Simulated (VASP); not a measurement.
Wanted: the native input for a VASP 6.6.1 run.

```
Task                   : single point
Functional             : r2SCAN
Potentials or basis    : VASP PAW PBE potentials, release 64 (Ga_d, Sb)
Cutoff                 : 520 eV
k mesh                 : 8 × 8 × 8
Occupations            : fermi-dirac, width 0.02 eV
Spin                   : no spin polarisation
Dipole correction      : no
Further INCAR settings : ALGO = Normal; EDIFF = 1e-06; NBANDS = 16
```

GaSb:

```
Ga Sb
1.0
     0.02299    3.06588    3.06588
     3.06588    0.02299    3.06588
     3.08887    3.08887    0.00000
Ga Sb
1 1
Direct
  0.00099 0.00099 0.99901
  0.24901 0.24901 0.25099
```

This cell differs from its parent crystal: shear xy strain +1.5%.

These files were run (other wordings do the same):

POSCAR

```
GaSb
1.0
    0.0229940910      3.0658787994      3.0658787994
    3.0658787994      0.0229940910      3.0658787994
    3.0888728904      3.0888728904      0.0000000000
Ga Sb
1 1
Direct
    0.0009921283      0.0009921283     -0.0009921283
    0.2490078717      0.2490078717      0.2509921283
```

INCAR.step1

```
SYSTEM = GaSb
PREC = Accurate
ENCUT = 520
ISMEAR = -1
SIGMA = 0.02
LREAL = .FALSE.
LASPH = .TRUE.
NELM = 60
NBANDS = 16
GGA = PE
ALGO = Normal
EDIFF = 1E-4
LWAVE = .TRUE.
LCHARG = .FALSE.
```

INCAR.step2

```
SYSTEM = GaSb
PREC = Accurate
ENCUT = 520
EDIFF = 1E-6
ISMEAR = -1
SIGMA = 0.02
LREAL = .FALSE.
LASPH = .TRUE.
NELM = 60
ALGO = Normal
ISIF = 2
LWAVE = .FALSE.
LCHARG = .FALSE.
METAGGA = R2SCAN
LMIXTAU = .TRUE.
NBANDS = 16
ISTART = 1
```

KPOINTS

```
regular mesh
0
G
  8 8 8
  0 0 0
```

Potentials or basis: VASP PAW PBE potentials, release 64 (Ga_d, Sb).

Launch:

```bash
$ cat potpaw_PBE.64/Ga_d/POTCAR potpaw_PBE.64/Sb/POTCAR > POTCAR
$ cp INCAR.step1 INCAR
$ mpirun -np 1 vasp_std > vasp.out
$ cp INCAR.step2 INCAR
$ mpirun -np 1 vasp_std > vasp.out
```

It gave:

```
Pressure               : 0.1 GPa
Band gap on the k mesh : 0.34 eV
```

Caveat: the cell differs from its parent crystal (shear xy strain +1.5%); the PAW data sets were made with another functional, which shifts forces and pressure a little; spin-orbit coupling is left out, which moves the levels of the heavy elements.

It took 2.7 min on 1 thread of Intel(R) Xeon(R) 6975P-C (Granite Rapids) (shared host), peak memory 0.24 GiB.
